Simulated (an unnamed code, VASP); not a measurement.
# One calculation of WS2, two programs

File POSCAR:

```
WS2
1.0
    1.5858866975      0.9156121117      6.2374697059
   -1.5858866975      0.9156121117      6.2374697059
    0.0000000000     -1.8312242234      6.2374697059
W S
1 2
Direct
   -0.0000115688     -0.0000115688     -0.0000115688
    0.4167981694      0.4167981694      0.4167981694
    0.2498800661      0.2498800661      0.2498800661
```

Contents of INCAR.step1:

```
SYSTEM = WS2
ALGO = Normal ; EDIFF = 1E-4
ENCUT = 520 ; GGA = PE
ISMEAR = 0 ; LASPH = .TRUE.
LCHARG = .FALSE. ; LREAL = .FALSE.
LWAVE = .TRUE. ; NBANDS = 20
NELM = 100 ; PREC = Accurate
SIGMA = 0.01
```

INCAR.step2

```
SYSTEM = WS2
ALGO = Normal ; EDIFF = 1E-6
ENCUT = 520 ; ISIF = 2
ISMEAR = 0 ; ISTART = 1
LASPH = .TRUE. ; LCHARG = .TRUE.
LELF = .TRUE. ; LMIXTAU = .TRUE.
LREAL = .FALSE. ; LVHAR = .TRUE.
LWAVE = .FALSE. ; METAGGA = R2SCAN
NBANDS = 20 ; NELM = 100
PREC = Accurate ; SIGMA = 0.01
```

KPOINTS

```
k-points
0
G
  10 10 10
  0 0 0
```

Input for the unnamed code:

```yaml
crystal:
  lattice:
    - [1.5858866975, 0.9156121117, 6.2374697059]
    - [-1.5858866975, 0.9156121117, 6.2374697059]
    - [0.0, -1.8312242234, 6.2374697059]
  atoms:
    - { symbol: W, position: [-1.15688e-05, -1.15688e-05, -1.15688e-05] }
    - { symbol: S, position: [0.4167981694, 0.4167981694, 0.4167981694] }
    - { symbol: S, position: [0.2498800661, 0.2498800661, 0.2498800661] }
kpoints:
  mp_grid: { grid: [10, 10, 10] }
  band_path:
    path:
      - [0.0, 0.0, 0.0]
      - [-0.5, -0.5, -0.5]
      - [-0.5, -0.1810319733, -0.8189680267]
      - [-0.1810319733, 0.1810319733, -0.5]
      - [0.0, 0.0, -0.5]
      - [0.0, 0.3405159866, -0.3405159866]
      - [-0.3405159866, 0.0, -0.6594840134]
      - [-0.5, 0.0, -0.5]
      - [0.0, 0.174479, -0.177083]
      - [-0.162928776, 0.162928776, -0.5]
    npoints: 1
hamiltonian:
  xc: r2scan
scf:
  occupations: { method: fixed }
  n_extra_bands: 4
output:
  forces: true
  stress: true
  eigenvalues: true
  write_density: true
  write_potential: true
  elf: true
  volumetric_format: npy
```

Alike in both runs: task single point; functional r2SCAN; k mesh 10 × 10 × 10; no spin polarisation.

```csv
,VASP,unnamed code
version,VASP 6.6.1,unnamed code
potentials or method,"VASP PAW PBE potentials, release 64 (W_sv, S)","plane waves, PAW"
plane-wave cutoff (eV),520,500
occupations,"gaussian, width 0.01 eV",fixed
valence electrons in the cell,26,26
```

VASP gave:

| Property | Result |
| --- | --- |
| gap on the k mesh at the Fermi level (eV) | 1.25 |
| pressure (GPa) | 1.4 |
| traceless stress, the component that is largest in VASP (GPa) | -0.19 |
| rms of the force components (eV/Å) | 0.015 |

**Question.** Estimate the unnamed code's values.

**Answer.** gap on the k mesh at the Fermi level (eV): 1.24; pressure (GPa): 1.2; traceless stress, the component that is largest in VASP (GPa): -0.13; rms of the force components (eV/Å): 0.025.

VASP's potentials were made for PBE, not for r2SCAN. Atom by atom the forces differ by 0.011 eV/Å (rms over components).

Neither program's run includes spin-orbit coupling.

Cost of the runs:

- unnamed code: 6.9 s of wall time on 4 threads of an Intel Xeon 6975P-C (Granite Rapids), started by `dft run input.yaml --threads 4 --pin off --max-ram 7372MiB --backend cpu --events-out ev --progress --plain --runs-dir out`.

Each run was timed once on a host shared with other jobs, which can slow it. A run may also have computed things that aren't shown. The unnamed code was a development build.
